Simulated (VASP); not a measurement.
# Al32SiP31 (a cell with a defect) in VASP: single point with PBEsol

Aim: the single point of Al32SiP31 (a cell with a defect) with PBEsol.

Everything below comes from runs of VASP 6.6.1. Logs are shortened: lines on timing, memory, paths and dates and some standing lists are left out, and cuts for length are marked.

## 1. The cell of the first run

The cell holds a defect, 64 atoms: a = 10.940 Å, b = 10.940 Å, c = 10.940 Å, α = 90.00°, β = 90.00°, γ = 90.00°.

## 2. Single point, PBEsol

Input file INCAR:

```
  PREC = Accurate
  ENCUT = 400
  EDIFF = 1E-6
  ISMEAR = -1
  SIGMA = 0.05
  LREAL = Auto
  LASPH = True
  NELM = 120
  ALGO = Normal
  ISIF = 2
  LWAVE = False
  LCHARG = True
  GGA = PS
  LELF = True
  LVHAR = True
  NBANDS = 166
  NELECT = 256.0
  ISYM = 0
  GGA_COMPAT = False
```

Input file KPOINTS:

```
Automatic mesh
0
Gamma
  1 1 1
  0.25 0.25 0.25
```

Input file POSCAR:

```
Al32SiP31
1.0
   10.9400000000      0.0000000000      0.0000000000
    0.0000000000     10.9400000000      0.0000000000
    0.0000000000      0.0000000000     10.9400000000
Al P Si
32 31 1
Direct
    0.9997360000      0.0000910000      0.0000310000
    0.0006450000      0.0008890000      0.5006250000
    0.0006010000      0.5007400000      0.0007880000
    0.9994730000      0.5003390000      0.5002590000
    0.5003170000      0.0010050000      0.0009700000
    0.5001310000      0.9995780000      0.5003740000
    0.5001300000      0.5004520000      0.9995360000
    0.5004430000      0.5004130000      0.5004530000
    0.2502050000      0.2505710000      0.0002520000
    0.2498320000      0.2500640000      0.5007100000
    0.2492490000      0.7502810000      0.0010290000
    0.2508980000      0.7503170000      0.5003090000
    0.7498870000      0.2496230000      0.0008710000
    0.7501120000      0.2509970000      0.5001960000
    0.7497400000      0.7500660000      0.9991670000
    0.7504740000      0.7504980000      0.4995190000
    0.2502360000      0.0003360000      0.2505490000
    0.2492050000      0.0010510000      0.7501880000
    0.2498320000      0.5007730000      0.2500060000
    0.2509040000      0.5004160000      0.7503040000
    0.7498910000      0.0009120000      0.2495290000
    0.7497680000      0.9992910000      0.7500300000
    0.7501200000      0.5003260000      0.2510350000
    0.7503490000      0.4995290000      0.7502860000
    0.0000350000      0.2505240000      0.2504350000
    0.0006980000      0.2495830000      0.7501050000
    0.0007140000      0.7502020000      0.2495130000
    0.9989510000      0.7500880000      0.7499930000
    0.5004610000      0.2500210000      0.2499750000
    0.5000630000      0.2511960000      0.7502700000
    0.5001020000      0.7503410000      0.2512190000
    0.4990980000      0.7508930000      0.7507650000
    0.1250930000      0.1253370000      0.1252720000
    0.1252790000      0.1255750000      0.6252120000
    0.1252780000      0.6252720000      0.1254880000
    0.1252100000      0.6254070000      0.6253600000
    0.6250510000      0.1255670000      0.1254880000
    0.6251180000      0.1254980000      0.6253590000
    0.6251260000      0.6254220000      0.1254470000
    0.3752270000      0.3754840000      0.1254170000
    0.3739350000      0.3742510000      0.6247390000
    0.3751040000      0.8755310000      0.1255370000
    0.3733680000      0.8772420000      0.6261310000
    0.8752790000      0.3753710000      0.1253450000
    0.8769110000      0.3737020000      0.6259690000
    0.8749690000      0.8752150000      0.1250000000
    0.8764470000      0.8767630000      0.6243770000
    0.3752470000      0.1255040000      0.3754420000
    0.3750770000      0.1255500000      0.8754690000
    0.3739840000      0.6247350000      0.3742060000
    0.3734210000      0.6262370000      0.8771920000
    0.8753050000      0.1254120000      0.3752280000
    0.8749760000      0.1251230000      0.8751840000
    0.8769500000      0.6260750000      0.3736700000
    0.8763630000      0.6244100000      0.8765720000
    0.1253300000      0.3754220000      0.3753540000
    0.1252060000      0.3754020000      0.8754200000
    0.1252380000      0.8754740000      0.3753250000
    0.1247640000      0.8752670000      0.8752300000
    0.6245990000      0.3740900000      0.3740320000
    0.6258810000      0.3738770000      0.8769980000
    0.6259380000      0.8770750000      0.3738220000
    0.6240940000      0.8768970000      0.8768160000
    0.6253330000      0.6261710000      0.6259780000
```

Potentials or basis: VASP PAW PBE potentials, release 64 (Al, P, Si).

Run with:

```
$ cat potpaw_PBE.64/Al/POTCAR potpaw_PBE.64/P/POTCAR potpaw_PBE.64/Si/POTCAR > POTCAR
$ mpirun -np 1 vasp_std > vasp.out
```

OUTCAR:

```text
PREC = Accurate
   ENCUT = 400
   EDIFF = 1E-6
   ISMEAR = -1
   LREAL = Auto
   LASPH = True
   NELM = 120
   ISIF = 2
   GGA = PS
   NELECT = 256.0
   ISYM = 0

 ion  position               nearest neighbor table
   1  1.000  0.000  0.000-  46 2.37  53 2.37  59 2.37  33 2.37
   2  0.001  0.001  0.501-  47 2.35  34 2.36  52 2.37  58 2.37
   3  0.001  0.501  0.001-  55 2.35  35 2.36  44 2.37  57 2.37
   4  0.999  0.500  0.500-  54 2.37  45 2.37  56 2.37  36 2.37
   5  0.500  0.001  0.001-  63 2.35  37 2.36  42 2.37  49 2.37
   6  0.500  1.000  0.500-  43 2.37  62 2.37  48 2.37  38 2.37
[... 56 lines left out ...]
  63  0.624  0.877  0.877-   5 2.35  15 2.37  22 2.37  32 2.38
  64  0.625  0.626  0.626-  32 2.37  16 2.37  24 2.37   8 2.38

IMPORTANT INFORMATION: All symmetrisations will be switched off!
NOSYMM: (Re-)initialisation of all symmetry stuff for point group C_1.

----------------------------------------------------------------------------------------

                                     Primitive cell

  volume of cell :    1309.3386

  direct lattice vectors                    reciprocal lattice vectors
    10.940000000  0.000000000  0.000000000     0.091407678  0.000000000  0.000000000
     0.000000000 10.940000000  0.000000000     0.000000000  0.091407678  0.000000000
     0.000000000  0.000000000 10.940000000     0.000000000  0.000000000  0.091407678

  length of vectors
    10.940000000 10.940000000 10.940000000     0.091407678  0.091407678  0.091407678

  position of ions in fractional coordinates (direct lattice)
     0.999736000  0.000091000  0.000031000
     0.000645000  0.000889000  0.500625000
     0.000601000  0.500740000  0.000788000
     0.999473000  0.500339000  0.500259000
     0.500317000  0.001005000  0.000970000
     0.500131000  0.999578000  0.500374000
[... 56 lines left out ...]
     0.624094000  0.876897000  0.876816000
     0.625333000  0.626171000  0.625978000

  ion indices of the primitive-cell ions
   primitive index   ion index
                 1           1
                 2           2
                 3           3
                 4           4
                 5           5
                 6           6
[... 56 lines left out ...]
                63          63
                64          64

----------------------------------------------------------------------------------------

 KPOINTS: Automatic mesh

Automatic generation of k-mesh.
 Grid dimensions read from file:
 generate k-points for:    1    1    1

 Generating k-lattice:

  Cartesian coordinates                     Fractional coordinates (reciprocal lattice)
     0.091407678  0.000000000  0.000000000     1.000000000  0.000000000  0.000000000
     0.000000000  0.091407678  0.000000000     0.000000000  1.000000000  0.000000000
     0.000000000  0.000000000  0.091407678     0.000000000  0.000000000  1.000000000

  Length of vectors
     0.091407678  0.091407678  0.091407678

  Shift w.r.t. Gamma in fractional coordinates (k-lattice)
     0.250000000  0.250000000  0.250000000

 Subroutine IBZKPT returns following result:
 ===========================================

 Found      4 irreducible k-points:

 Following reciprocal coordinates:
            Coordinates               Weight
  0.250000  0.250000  0.250000      2.000000
 -0.250000  0.250000  0.250000      2.000000
 -0.250000 -0.250000  0.250000      2.000000
  0.250000 -0.250000  0.250000      2.000000
   k-points           NKPTS =      4   k-points in BZ     NKDIM =      4   number of bands    NBANDS=    166
   number of dos      NEDOS =    301   number of ions     NIONS =     64
   total plane-waves  NPLWV = 373248
   dimension x,y,z NGX =    72 NGY =   72 NGZ =   72
   dimension x,y,z NGXF=   144 NGYF=  144 NGZF=  144
   ions per type =              32  31   1
   NGX,Y,Z   is equivalent  to a cutoff of  10.94, 10.94, 10.94 a.u.
   NGXF,Y,Z  is equivalent  to a cutoff of  21.88, 21.88, 21.88 a.u.
 SYSTEM =  unknown system
   PREC   = accura    normal or accurate (medium, high low for compatibility)
   ISTART =      0    job   : 0-new  1-cont  2-samecut
   ICHARG =      2    charge: 1-file 2-atom 10-const
   ISPIN  =      1    spin polarized calculation?
   LNONCOLLINEAR =      F non collinear calculations
   LSORBIT =      F    spin-orbit coupling
   LASPH  =      T    aspherical Exc in radial PAW
   ENCUT  =  400.0 eV  29.40 Ry    5.42 a.u.  17.84 17.84 17.84*2*pi/ulx,y,z
   NELM   =    120;   NELMIN=  2; NELMDL= -5     # of ELM steps
   EDIFF  = 0.1E-05   stopping-criterion for ELM
   LREAL  =      T    real-space projection
   EDIFFG = 0.1E-04   stopping-criterion for IOM
   NSW    =      0    number of steps for IOM
   IBRION =     -1    ionic relax: 0-MD 1-quasi-New 2-CG
   NFREE  =      0    steps in history (QN), initial steepest desc. (CG)
   ISIF   =      2    stress and relaxation
   ISYM   =      0    0-nonsym 1-usesym 2-fastsym
   POTIM  = 0.5000    time-step for ionic-motion
   TEBEG  =    0.0;   TEEND  =   0.0 temperature during run
   PSTRESS=    0.0 pullay stress
   NELECT =     256.0000    total number of electrons
   NUPDOWN=      -1.0000    fix difference up-down
   EMIN   =  10.00;   EMAX   =-10.00  energy-range for DOS
   EFERMI =   0.00;   METHOD = LEGACY
   ISMEAR =    -1;   SIGMA  =   0.05  broadening in eV -4-tet -1-fermi 0-gaus
   EFERMI_NEDOS =   21; number of points for ismear=-14 and -15
   IALGO  =     38    algorithm
   IMIX   =      4    mixing-type and parameters
     AMIX     =   0.40;   BMIX     =  1.00
     AMIX_MAG =   1.60;   BMIX_MAG =  1.00
  volume/ion in A,a.u.               =      20.46       138.06
  Fermi-wavevector in a.u.,A,eV,Ry     =   0.950176  1.795573 12.283814  0.902835
  Thomas-Fermi vector in A             =   2.078528
   LORBIT       =      0    0 simple, 1 ext, 2 COOP (PROOUT), +10 PAW based schemes
   GGA     = PS    functional components
   LHFCALC =     F    Hartree Fock is set to
   AEXX    =    0.0000 exact exchange contribution
   IVDW    =     0    specifies the selected vdW correction
   LEPSILON=     F    determine dielectric tensor
   LRPA    =     F    only Hartree local field effects (RPA)
 non-spin polarized calculation
  energy-cutoff  :      400.00
  volume of cell :     1309.34
 maximum number of plane-waves:     23790
   NGX = 35   NGY = 35   NGZ = 35

 number of electron     256.0000086 magnetization

 Free energy of the ion-electron system (eV)
  ---------------------------------------------------
  ext. energy  EPLUGINS =         0.00000000
  ---------------------------------------------------
  free energy    TOTEN  =      -344.34564858 eV

  energy without entropy =     -344.34564821  energy(sigma->0) =     -344.34564840

 E-fermi :   5.5443     XC(G=0):  -9.3591

 val. band max:        4.7144391305   @ k =  -0.2500   0.2500   0.2500
 cond. band min:       6.3978077525   @ k =   0.2500   0.2500   0.2500
 fundamental gap:      1.6833686220
 Fermi energy:         5.5442865299

 k-point     1 :       0.2500    0.2500    0.2500
  band No.  band energies     occupation
      1      -6.8585      2.00000
      2      -6.4360      2.00000
      3      -6.4357      2.00000
      4      -6.3664      2.00000
      5      -6.0409      2.00000
      6      -6.0405      2.00000
[... 132 lines left out ...]
    139       7.6555      0.00000
    140       7.6563      0.00000

 k-point     2 :      -0.2500    0.2500    0.2500
  band No.  band energies     occupation
      1      -6.8584      2.00000
      2      -6.4363      2.00000
      3      -6.4358      2.00000
      4      -6.3665      2.00000
      5      -6.0412      2.00000
      6      -6.0403      2.00000
[... 132 lines left out ...]
    139       7.6559      0.00000
    140       7.6566      0.00000

 k-point     3 :      -0.2500   -0.2500    0.2500
  band No.  band energies     occupation
      1      -6.8584      2.00000
      2      -6.4364      2.00000
      3      -6.4359      2.00000
      4      -6.3662      2.00000
      5      -6.0412      2.00000
      6      -6.0405      2.00000
[... 132 lines left out ...]
    139       7.6553      0.00000
    140       7.6560      0.00000

 k-point     4 :       0.2500   -0.2500    0.2500
  band No.  band energies     occupation
      1      -6.8584      2.00000
      2      -6.4364      2.00000
      3      -6.4360      2.00000
      4      -6.3661      2.00000
      5      -6.0413      2.00000
      6      -6.0406      2.00000
[... 132 lines left out ...]
    139       7.6554      0.00000
    140       7.6560      0.00000
 [bands above 140 left out]

------------------------ aborting loop because EDIFF is reached ----------------------------------------

  FORCE on cell =-STRESS in cart. coord.  units (eV):
  Direction    XX          YY          ZZ          XY          YZ          ZX
  --------------------------------------------------------------------------------------
  -------------------------------------------------------------------------------------
  Total       12.7546982     12.7596965     12.7553335     -0.2627731     -0.2496765     -0.2791276
  in kB       15.6073368     15.6134531     15.6081142     -0.3215434     -0.3055177     -0.3415556
  external PRESSURE =      15.6096347 kB  Pullay stress =       0.0000000 kB

 VOLUME and BASIS-vectors are now :
 -----------------------------------------------------------------------------
  energy-cutoff  :      400.00
  volume of cell :     1309.34
      direct lattice vectors                 reciprocal lattice vectors
    10.940000000  0.000000000  0.000000000     0.091407678  0.000000000  0.000000000
     0.000000000 10.940000000  0.000000000     0.000000000  0.091407678  0.000000000
     0.000000000  0.000000000 10.940000000     0.000000000  0.000000000  0.091407678

 POSITION                                       TOTAL-FORCE (eV/Angst)
 -----------------------------------------------------------------------------------
     10.93711      0.00100      0.00034         0.012302      0.007289      0.006969
      0.00706      0.00973      5.47684         0.010460      0.007707      0.007076
      0.00657      5.47810      0.00862         0.009253      0.007837      0.005808
     10.93423      5.47371      5.47283         0.004145      0.010331      0.013933
      5.47347      0.01099      0.01061         0.006573      0.008361      0.006030
      5.47143     10.93538      5.47409         0.011012      0.007590      0.011106
[... 56 lines left out ...]
      6.82759      9.59325      9.59237        -0.004620      0.000194     -0.000879
      6.84114      6.85031      6.84820        -0.004889     -0.033469     -0.028728
 -----------------------------------------------------------------------------------
    total drift:                               -0.003631     -0.021382     -0.018993

  FREE ENERGIE OF THE ION-ELECTRON SYSTEM (eV)
  ---------------------------------------------------
  free  energy   TOTEN  =      -344.3456485849 eV

  energy  without entropy=     -344.3456482087  energy(sigma->0) =     -344.34564840
```

Wall time 28 min (1 thread of Intel Xeon 8259CL, shared host); peak memory 0.94 GiB.

Results:

| Item | Value |
| --- | --- |
| Free energy | -344.3456 eV |
| Largest force | 0.044 eV/Å |

Forces on the atoms (eV/Å):
```
Al   0.012  0.007  0.007
Al   0.010  0.008  0.007
Al   0.009  0.008  0.006
Al   0.004  0.010  0.014
Al   0.007  0.008  0.006
Al   0.011  0.008  0.011
Al   0.011  0.009  0.007
Al  -0.006  0.006  0.001
Al   0.014  0.011  0.008
Al   0.007  0.006  0.004
Al   0.015  0.006  0.005
Al   0.009  0.012  0.016
Al   0.004  0.016  0.004
Al   0.013  0.013  0.018
Al   0.012  0.009  0.009
Al   0.008  0.015  0.012
Al   0.012  0.008  0.007
Al   0.016  0.007  0.009
Al   0.008  0.004  0.003
Al   0.008  0.015  0.014
Al   0.006  0.006  0.011
Al   0.010  0.008  0.011
Al   0.012  0.016  0.007
Al   0.008  0.017  0.020
Al   0.011  0.012  0.008
Al   0.008  0.015  0.008
Al   0.008  0.005  0.012
Al   0.010  0.009  0.013
Al   0.002  0.007  0.003
Al   0.016  0.009  0.016
Al   0.015  0.013  0.004
Al   0.007  0.014  0.017
P   -0.010 -0.009 -0.007
P   -0.016 -0.012 -0.001
P   -0.016  0.000 -0.010
P   -0.009 -0.010 -0.012
P    0.000 -0.012 -0.010
P   -0.010 -0.009 -0.012
P   -0.010 -0.010 -0.006
P   -0.013 -0.012 -0.009
P   -0.011 -0.013 -0.015
P   -0.011 -0.011 -0.008
P   -0.007 -0.017 -0.010
P   -0.012 -0.011 -0.006
P   -0.018 -0.007 -0.013
P   -0.006 -0.006 -0.003
P    0.004  0.004 -0.007
P   -0.013 -0.011 -0.011
P   -0.012 -0.011 -0.011
P   -0.013 -0.014 -0.012
P   -0.008 -0.009 -0.019
P   -0.013 -0.010 -0.009
P   -0.005 -0.006 -0.006
P   -0.019 -0.008 -0.006
P    0.006 -0.007  0.005
P   -0.013 -0.012 -0.011
P   -0.010 -0.010 -0.011
P   -0.012 -0.010 -0.009
P   -0.005 -0.005 -0.006
P   -0.012 -0.008 -0.006
P   -0.007 -0.014 -0.015
P   -0.008 -0.013 -0.012
P   -0.005  0.000 -0.001
Si  -0.005 -0.033 -0.029
```

Levels at points of the mesh, in eV from the Fermi level:
```csv
k point,band 125,band 126,band 127,band 128,band 129,band 130,band 131,band 132
"(0.25, 0.25, 0.25)",-1.36,-1.20,-0.85,-0.84,0.85,0.85,0.87,1.58
```

Caveat: the cell carries a net charge on a neutralising background, which shifts energy and pressure; the cell is charged against a uniform background, so pressure and absolute levels hang on convention; the PAW data sets were made with another functional, which shifts forces and pressure a little.
